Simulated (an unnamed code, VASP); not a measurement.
# CaS in VASP and in the unnamed code

Contents of INCAR:

```
PREC = Accurate
ENCUT = 500
EDIFF = 1E-6
ISMEAR = 0
SIGMA = 0.1
LREAL = False
LASPH = True
NELM = 120
ALGO = Normal
ISIF = 2
LWAVE = False
LCHARG = False
NBANDS = 15
GGA_COMPAT = False
```

KPOINTS

```
Automatic mesh
0
Gamma
  6 6 6
```

Contents of POSCAR:

```
CaS
1.0
    0.0000000000      2.8523742900      2.8523742900
    2.8523742900      0.0000000000      2.8523742900
    2.8523742900      2.8523742900      0.0000000000
Ca S
1 1
Direct
    0.0000000000      0.0000000000      0.0000000000
    0.5000000000      0.5000000000      0.5000000000
```

Input for the unnamed code:

```yaml
crystal:
  lattice:
    - [0.0, 2.85237429, 2.85237429]
    - [2.85237429, 0.0, 2.85237429]
    - [2.85237429, 2.85237429, 0.0]
  atoms:
    - { symbol: Ca, position: [0.0, 0.0, 0.0] }
    - { symbol: S, position: [0.5, 0.5, 0.5] }
basis:
  ecutwfc: 420
kpoints:
  mp_grid: { grid: [6, 6, 6] }
hamiltonian:
  xc: lda
scf:
  occupations: { method: gaussian, width: 0.1 }
output:
  forces: true
  stress: true
  eigenvalues: true
```

Alike in both runs: task single point; functional LDA; k mesh 6 × 6 × 6; occupations gaussian, width 0.1 eV; no spin polarisation.

|  | VASP | unnamed code |
| --- | --- | --- |
| version | VASP 6.6.1 | unnamed code |
| potentials or method | VASP PAW LDA potentials, release 64 (Ca_sv, S) | scalar-relativistic, plane waves, PAW |
| plane-wave cutoff (eV) | 500 | 420 |
| valence electrons in the cell | 16 | 16 |

```tsv
	VASP	unnamed code	unnamed code less VASP
gap on the k mesh at the Fermi level (eV)	2.15	2.16	+0.010
least direct gap on the mesh (eV)	2.97	2.98	+0.010
pressure (GPa)	-4.1	-4.3	-0.18
```

LDA's correlation is that of Perdew and Zunger in VASP and of Perdew and Wang (1992) in the unnamed code.

Run times:

|  | VASP | unnamed code |
| --- | --- | --- |
| wall time | not given | 0.22 s |
| run on | 1 core | 4 threads |
| processor | Intel Xeon Platinum 8259CL (Skylake/Cascade Lake) | Intel Xeon 6975P-C (Granite Rapids) |
| launch command | `mpirun -np 1 vasp_std > vasp.out` | `dft run input.yaml --threads 4 --pin off --max-ram 8192MiB --backend cpu --events-out ev --progress --plain --runs-dir out` |

Each time is that of a single run on a shared host, so it is rough. A run may also have computed things that aren't shown. The unnamed code was a development build.
